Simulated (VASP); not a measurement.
A run of VASP 6.6.1 is set up as follows.

Contents of INCAR:

```
PREC = Accurate
ENCUT = 600
EDIFF = 1E-6
ISMEAR = 0
SIGMA = 0.01
LREAL = F
LASPH = T
NELM = 120
ALGO = Normal
ISIF = 2
LWAVE = F
LCHARG = F
GGA = CA
NBANDS = 15
GGA_COMPAT = F
```

The input KPOINTS:

```
Automatic mesh
0
Gamma
  6 6 6
```

Contents of POSCAR:

```
CaO
1.0
    0.0000000000      2.3975473918      2.3975473918
    2.3975473918      0.0000000000      2.3975473918
    2.3975473918      2.3975473918      0.0000000000
Ca O
1 1
Direct
    0.0000000000      0.0000000000      0.0000000000
    0.5000000000      0.5000000000      0.5000000000
```

Potentials or basis: VASP PAW LDA potentials, release 64 (Ca_sv, O).

Run with:

```console
$ cat potpaw_LDA.64/Ca_sv/POTCAR potpaw_LDA.64/O/POTCAR > POTCAR
$ mpirun -np 1 vasp_std > vasp.out
```

(1) Estimate the pressure.

(2) Estimate the band gap on the k mesh.

Results:

(1) -5.6 GPa.

(2) 3.46 eV (least direct gap 3.83 eV).

Caveat: the cell stands under tension.

Run time: the LDA single point behind this (2 atoms in its input) took 8.5 s on one MPI rank of Intel Xeon 8481C. The host was shared with other jobs, which can slow a run.
